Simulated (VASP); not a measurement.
# In4Ru (P4/mmm) in VASP: relaxation of cell and atoms with PBE

Aim: the relaxation of cell and atoms of In4Ru with PBE.

All numbers are computed with VASP 6.6.1; they aren't measurements. Logs are shortened: lines on timing, memory, paths and dates and some standing lists are left out, and cuts for length are marked.

**1. The cell of the first run**

Symmetry: P4/mmm, No. 123, tetragonal system. Conventional cell: a = 4.576 Å, b = 4.576 Å, c = 6.036 Å, α = 90.00°, β = 90.00°, γ = 90.00°. In (site symmetry 2mm) has 2 Ru at 2.76 Å and 6 In at 2.94 to 3.24 Å within 3.6 Å. Ru (site symmetry 4/mmm) has 8 In at 2.76 Å within 3.6 Å.

The cell was generated, and may not be a known phase.

**2. Relaxation of cell and atoms, PBE**

INCAR reads:

```
  ALGO = Fast
  EDIFF = 1E-7
  EDIFFG = -0.01
  ENCUT = 600
  GGA = PE
  IBRION = 2
  ISIF = 3
  ISMEAR = 0
  LASPH = T
  LCHARG = F
  LREAL = F
  LWAVE = F
  NELM = 100
  NSW = 100
  PREC = Accurate
  SIGMA = 0.1
```

KPOINTS reads:

```
k-points
0
Gamma
  8 8 6
```

POSCAR reads:

```
In4Ru
1.0
    4.5758224792      0.0000000000      0.0000000000
    0.0000000000      4.5758224792      0.0000000000
    0.0000000000      0.0000000000      6.0357226795
In Ru
4 1
Direct
    0.0000000000      0.5000000000      0.7438992541
    0.5000000000      0.0000000000      0.7438992541
    0.0000000000      0.5000000000      0.2561007459
    0.5000000000      0.0000000000      0.2561007459
    0.0000000000      0.0000000000      0.0000000000
```

Potentials or basis: VASP PAW PBE potentials, release 64 (In_d, Ru_pv).

Command:

```bash
$ cat potpaw_PBE.64/In_d/POTCAR potpaw_PBE.64/Ru_pv/POTCAR > POTCAR
$ mpirun -np 1 vasp_std > vasp.out
```

OUTCAR:

```text
EDIFF = 1E-7
   EDIFFG = -0.01
   ENCUT = 600
   GGA = PE
   IBRION = 2
   ISIF = 3
   ISMEAR = 0
   LASPH = T
   LREAL = F
   NELM = 100
   NSW = 100
   PREC = Accurate

 ion  position               nearest neighbor table
   1  0.000  0.500  0.744-   5 2.76   5 2.76   3 2.94   3 3.09   2 3.24   2 3.24   2 3.24   2 3.24

   2  0.500  0.000  0.744-   5 2.76   5 2.76   4 2.94   4 3.09   1 3.24   1 3.24   1 3.24   1 3.24

   3  0.000  0.500  0.256-   5 2.76   5 2.76   1 2.94   1 3.09   4 3.24   4 3.24   4 3.24   4 3.24

   4  0.500  0.000  0.256-   5 2.76   5 2.76   2 2.94   2 3.09   3 3.24   3 3.24   3 3.24   3 3.24

   5  0.000  0.000  0.000-   1 2.76   2 2.76   3 2.76   4 2.76   1 2.76   3 2.76   2 2.76   4 2.76

  LATTYP: Found a simple tetragonal cell.
 ALAT       =     4.5758224792
 C/A-ratio  =     1.3190465117

  Lattice vectors:

 A1 = (   4.5758224792,   0.0000000000,   0.0000000000)
 A2 = (   0.0000000000,   4.5758224792,   0.0000000000)
 A3 = (   0.0000000000,   0.0000000000,   6.0357226795)

Analysis of symmetry for initial positions (statically):
=====================================================================
 Subroutine PRICEL returns:
 Original cell was already a primitive cell.

 Routine SETGRP: Setting up the symmetry group for a
 simple tetragonal supercell.

 Subroutine GETGRP returns: Found 16 space group operations
 (whereof 16 operations were pure point group operations)
 out of a pool of 16 trial point group operations.

The static configuration has the point symmetry D_4h.

Analysis of symmetry for dynamics (positions and initial velocities):
=====================================================================
 Subroutine PRICEL returns:
 Original cell was already a primitive cell.

 Routine SETGRP: Setting up the symmetry group for a
 simple tetragonal supercell.

 Subroutine GETGRP returns: Found 16 space group operations
 (whereof 16 operations were pure point group operations)
 out of a pool of 16 trial point group operations.

The dynamic configuration has the point symmetry D_4h.

 Subroutine INISYM returns: Found 16 space group operations
 (whereof 16 operations are pure point group operations),
 and found     1 'primitive' translations

----------------------------------------------------------------------------------------

                                     Primitive cell

  volume of cell :     126.3769

  direct lattice vectors                    reciprocal lattice vectors
     4.575822479  0.000000000  0.000000000     0.218539947  0.000000000  0.000000000
     0.000000000  4.575822479  0.000000000     0.000000000  0.218539947  0.000000000
     0.000000000  0.000000000  6.035722680     0.000000000  0.000000000  0.165680243

  length of vectors
     4.575822479  4.575822479  6.035722680     0.218539947  0.218539947  0.165680243

  position of ions in fractional coordinates (direct lattice)
     0.000000000  0.500000000  0.743899254
     0.500000000  0.000000000  0.743899254
     0.000000000  0.500000000  0.256100746
     0.500000000  0.000000000  0.256100746
     0.000000000  0.000000000  0.000000000

  ion indices of the primitive-cell ions
   primitive index   ion index
                 1           1
                 2           2
                 3           3
                 4           4
                 5           5

----------------------------------------------------------------------------------------

 KPOINTS: k-points

Automatic generation of k-mesh.
 Grid dimensions read from file:
 generate k-points for:    8    8    6

 Generating k-lattice:

  Cartesian coordinates                     Fractional coordinates (reciprocal lattice)
     0.027317493  0.000000000  0.000000000     0.125000000  0.000000000  0.000000000
     0.000000000  0.027317493  0.000000000     0.000000000  0.125000000  0.000000000
     0.000000000  0.000000000  0.027613374     0.000000000  0.000000000  0.166666667

  Length of vectors
     0.027317493  0.027317493  0.027613374

  Shift w.r.t. Gamma in fractional coordinates (k-lattice)
     0.000000000  0.000000000  0.000000000

 Subroutine IBZKPT returns following result:
 ===========================================

 Found     60 irreducible k-points:

 Following reciprocal coordinates:
            Coordinates               Weight
  0.000000  0.000000  0.000000      1.000000
  0.125000  0.000000  0.000000      4.000000
  0.250000  0.000000  0.000000      4.000000
  0.375000  0.000000  0.000000      4.000000
  0.500000  0.000000  0.000000      2.000000
  0.125000  0.125000  0.000000      4.000000
[... 16 lines left out ...]
  0.375000  0.125000  0.166667     16.000000
  0.500000  0.125000  0.166667      8.000000
 [... further k-points ...]
   k-points           NKPTS =     60   k-points in BZ     NKDIM =     60   number of bands    NBANDS=     39
   number of dos      NEDOS =    301   number of ions     NIONS =      5
   total plane-waves  NPLWV =  76800
   dimension x,y,z NGX =    40 NGY =   40 NGZ =   48
   dimension x,y,z NGXF=    80 NGYF=   80 NGZF=   96
   ions per type =               4   1
   NGX,Y,Z   is equivalent  to a cutoff of  14.53, 14.53, 13.22 a.u.
   NGXF,Y,Z  is equivalent  to a cutoff of  29.07, 29.07, 26.44 a.u.
 SYSTEM =  unknown system
   PREC   = accura    normal or accurate (medium, high low for compatibility)
   ISTART =      0    job   : 0-new  1-cont  2-samecut
   ICHARG =      2    charge: 1-file 2-atom 10-const
   ISPIN  =      1    spin polarized calculation?
   LNONCOLLINEAR =      F non collinear calculations
   LSORBIT =      F    spin-orbit coupling
   LASPH  =      T    aspherical Exc in radial PAW
   ENCUT  =  600.0 eV  44.10 Ry    6.64 a.u.   9.14  9.14 12.05*2*pi/ulx,y,z
   NELM   =    100;   NELMIN=  2; NELMDL= -5     # of ELM steps
   EDIFF  = 0.1E-06   stopping-criterion for ELM
   LREAL  =      F    real-space projection
   EDIFFG = -.1E-01   stopping-criterion for IOM
   NSW    =    100    number of steps for IOM
   IBRION =      2    ionic relax: 0-MD 1-quasi-New 2-CG
   NFREE  =      1    steps in history (QN), initial steepest desc. (CG)
   ISIF   =      3    stress and relaxation
   ISYM   =      2    0-nonsym 1-usesym 2-fastsym
   POTIM  = 0.5000    time-step for ionic-motion
   TEBEG  =    0.0;   TEEND  =   0.0 temperature during run
   PSTRESS=    0.0 pullay stress
   NELECT =      66.0000    total number of electrons
   NUPDOWN=      -1.0000    fix difference up-down
   EMIN   =  10.00;   EMAX   =-10.00  energy-range for DOS
   EFERMI =   0.00;   METHOD = LEGACY
   ISMEAR =     0;   SIGMA  =   0.10  broadening in eV -4-tet -1-fermi 0-gaus
   EFERMI_NEDOS =   21; number of points for ismear=-14 and -15
   IALGO  =     68    algorithm
   IMIX   =      4    mixing-type and parameters
     AMIX     =   0.40;   BMIX     =  1.00
     AMIX_MAG =   1.60;   BMIX_MAG =  1.00
  volume/ion in A,a.u.               =      25.28       170.57
  Fermi-wavevector in a.u.,A,eV,Ry     =   1.318359  2.491337 23.647875  1.738070
  Thomas-Fermi vector in A             =   2.448334
   LORBIT       =      0    0 simple, 1 ext, 2 COOP (PROOUT), +10 PAW based schemes
   GGA     = PE    functional components
   LHFCALC =     F    Hartree Fock is set to
   AEXX    =    0.0000 exact exchange contribution
   IVDW    =     0    specifies the selected vdW correction
   LEPSILON=     F    determine dielectric tensor
   LRPA    =     F    only Hartree local field effects (RPA)
 conjugate gradient relaxation of ions
 non-spin polarized calculation
 RMM-DIIS sequential band-by-band and
 Gauss-broadening in eV      SIGMA  =   0.10
  energy-cutoff  :      600.00
  volume of cell :      126.38
 maximum number of plane-waves:      4238
 NGX is ok and might be reduce to    40

--------------------------------------- Ionic step        1  -------------------------------------------

 number of electron      65.9999979 magnetization

 Free energy of the ion-electron system (eV)
  ---------------------------------------------------
  ext. energy  EPLUGINS =         0.00000000
  ---------------------------------------------------
  free energy    TOTEN  =       -19.18542316 eV

  energy without entropy =      -19.16838410  energy(sigma->0) =      -19.17690363

------------------------ aborting loop because EDIFF is reached ----------------------------------------

  FORCE on cell =-STRESS in cart. coord.  units (eV):
  Direction    XX          YY          ZZ          XY          YZ          ZX
  --------------------------------------------------------------------------------------
  -------------------------------------------------------------------------------------
  Total       -0.3006957     -0.3006957      0.3471605      0.0000000      0.0000000      0.0000000
  in kB       -3.8121513     -3.8121513      4.4012225      0.0000000      0.0000000      0.0000000
  external PRESSURE =      -1.0743600 kB  Pullay stress =       0.0000000 kB

 VOLUME and BASIS-vectors are now :
 -----------------------------------------------------------------------------
  energy-cutoff  :      600.00
  volume of cell :      126.38
      direct lattice vectors                 reciprocal lattice vectors
     4.575822479  0.000000000  0.000000000     0.218539947  0.000000000  0.000000000
     0.000000000  4.575822479  0.000000000     0.000000000  0.218539947  0.000000000
     0.000000000  0.000000000  6.035722680     0.000000000  0.000000000  0.165680243
[... 157 lines left out ...]
 POSITION                                       TOTAL-FORCE (eV/Angst)
 -----------------------------------------------------------------------------------
      0.00000      2.27976      4.51759        -0.000000     -0.000000     -0.002537
      2.27976      0.00000      4.51759        -0.000000     -0.000000     -0.002537
      0.00000      2.27976      1.55348         0.000000      0.000000      0.002537
      2.27976      0.00000      1.55348         0.000000      0.000000      0.002537
      0.00000      0.00000      0.00000        -0.000000     -0.000000      0.000000
 -----------------------------------------------------------------------------------
    total drift:                               -0.000000     -0.000000     -0.000000

  FREE ENERGIE OF THE ION-ELECTRON SYSTEM (eV)
  ---------------------------------------------------
  free  energy   TOTEN  =       -19.1875152975 eV

  energy  without entropy=      -19.1699680955  energy(sigma->0) =      -19.17874170

--------------------------------------- Ionic step        6  -------------------------------------------

 number of electron      65.9999990 magnetization

 Free energy of the ion-electron system (eV)
  ---------------------------------------------------
  ext. energy  EPLUGINS =         0.00000000
  ---------------------------------------------------
  free energy    TOTEN  =       -19.18753466 eV

  energy without entropy =      -19.17001693  energy(sigma->0) =      -19.17877580

 E-fermi :   6.9546     XC(G=0): -10.2429

 val. band max:        6.9502433016   @ k =   0.3750   0.2500   0.3333
 cond. band min:       6.9585104982   @ k =   0.2500   0.1250   0.1667
 fundamental gap:      0.0082671966
 Fermi energy:         6.9546263552

 k-point     1 :       0.0000    0.0000    0.0000
  band No.  band energies     occupation
      1     -34.8057      2.00000
      2     -34.8057      2.00000
      3     -34.8004      2.00000
      4      -7.7416      2.00000
      5      -7.6372      2.00000
      6      -7.5760      2.00000
[... 997 lines left out ...]
     38      10.6404      0.00000
     39      11.1042      0.00000

 [... further k-points ...]

------------------------ aborting loop because EDIFF is reached ----------------------------------------

  FORCE on cell =-STRESS in cart. coord.  units (eV):
  Direction    XX          YY          ZZ          XY          YZ          ZX
  --------------------------------------------------------------------------------------
  -------------------------------------------------------------------------------------
  Total        0.0103901      0.0103901      0.0142083      0.0000000     -0.0000000      0.0000000
  in kB        0.1319819      0.1319819      0.1804844      0.0000000     -0.0000000      0.0000000
  external PRESSURE =       0.1481494 kB  Pullay stress =       0.0000000 kB

 VOLUME and BASIS-vectors are now :
 -----------------------------------------------------------------------------
  energy-cutoff  :      600.00
  volume of cell :      126.13
      direct lattice vectors                 reciprocal lattice vectors
     4.559118381  0.000000000  0.000000000     0.219340652  0.000000000  0.000000000
     0.000000000  4.559118381 -0.000000000     0.000000000  0.219340652 -0.000000000
     0.000000000  0.000000000  6.068099733    -0.000000000  0.000000000  0.164796237

 POSITION                                       TOTAL-FORCE (eV/Angst)
 -----------------------------------------------------------------------------------
      0.00000      2.27956      4.51564         0.000000     -0.000000     -0.008075
      2.27956      0.00000      4.51564         0.000000     -0.000000     -0.008075
      4.55912      2.27956      1.55246         0.000000      0.000000      0.008075
      2.27956      0.00000      1.55246        -0.000000      0.000000      0.008075
      4.55912      4.55912      0.00000         0.000000     -0.000000      0.000000
 -----------------------------------------------------------------------------------
    total drift:                               -0.000000     -0.000000     -0.000000

  FREE ENERGIE OF THE ION-ELECTRON SYSTEM (eV)
  ---------------------------------------------------
  free  energy   TOTEN  =       -19.1875346622 eV

  energy  without entropy=      -19.1700169293  energy(sigma->0) =      -19.17877580

 reached required accuracy - stopping structural energy minimisation
```

Wall time 27 min (1 thread of Intel Xeon 8259CL, shared host); peak memory 0.48 GiB.

What came out:

| Quantity | Value |
| --- | --- |
| Free energy | -19.1875 eV |
| Relaxed volume | 25.23 Å³/atom |
| Relaxed cell | a = 4.559 Å, b = 4.559 Å, c = 6.068 Å, α = 90.00°, β = 90.00°, γ = 90.00° |
| Space group after relaxing (to 0.1 Å) | P4/mmm (No. 123) |
| Energy gained by relaxing | 0.4 meV/atom |
| Ionic steps | 6 |
| Pressure after relaxing | 0.0 GPa |
| Largest force after relaxing | 0.008 eV/Å |
| Band gap on the k mesh | zero (bands 33 and 34 overlap by 2.92 eV) |

Forces on the atoms (eV/Å):
```
In   0.000  0.000 -0.008
In   0.000  0.000 -0.008
In   0.000  0.000  0.008
In   0.000  0.000  0.008
Ru   0.000  0.000  0.000
```

Step by step:
| step | energy change (eV) | largest force (eV/Å) | pressure (GPa) | volume (Å³) |
| --- | --- | --- | --- | --- |
| 1 | 0.0000 | 0.0329 | -0.11 | 126.38 |
| 2 | -0.0019 | 0.0052 | 0.05 | 126.07 |
| 3 | -0.0020 | 0.0162 | 0.09 | 125.97 |
| 4 | -0.0020 | 0.0174 | 0.09 | 125.97 |
| 5 | -0.0021 | 0.0025 | -0.07 | 126.21 |
| 6 | -0.0021 | 0.0081 | 0.01 | 126.13 |

Final structure:
```yaml
crystal:
  lattice:
    - [4.55912, 0.00000, 0.00000]
    - [0.00000, 4.55912, 0.00000]
    - [0.00000, 0.00000, 6.06810]
  atoms:
    - { symbol: In, position: [0.00000, 0.50000, 0.74416] }
    - { symbol: In, position: [0.50000, 0.00000, 0.74416] }
    - { symbol: In, position: [0.00000, 0.50000, 0.25584] }
    - { symbol: In, position: [0.50000, 0.00000, 0.25584] }
    - { symbol: Ru, position: [0.00000, 0.00000, 0.00000] }
```

Levels at points of the mesh, in eV from the Fermi level:
```tsv
k point	band 31	band 32	band 33	band 34	band 35	band 36
(0.00, 0.00, 0.00)	-0.93	-0.93	-0.45	-0.38	1.74	3.87
(0.50, 0.00, 0.00)	-1.33	-1.02	-0.25	0.68	1.17	2.05
(0.50, 0.50, 0.00)	-0.84	-0.84	-0.78	-0.57	-0.15	-0.14
(0.00, 0.00, 0.50)	-0.93	0.11	0.11	1.57	1.96	1.96
(0.50, 0.00, 0.50)	-0.94	-0.90	2.13	2.47	2.51	2.79
(0.50, 0.50, 0.50)	-2.06	-1.11	-0.77	-0.74	-0.74	0.75
```

Caveat: spin-orbit coupling is left out, which moves the levels of the heavy elements.
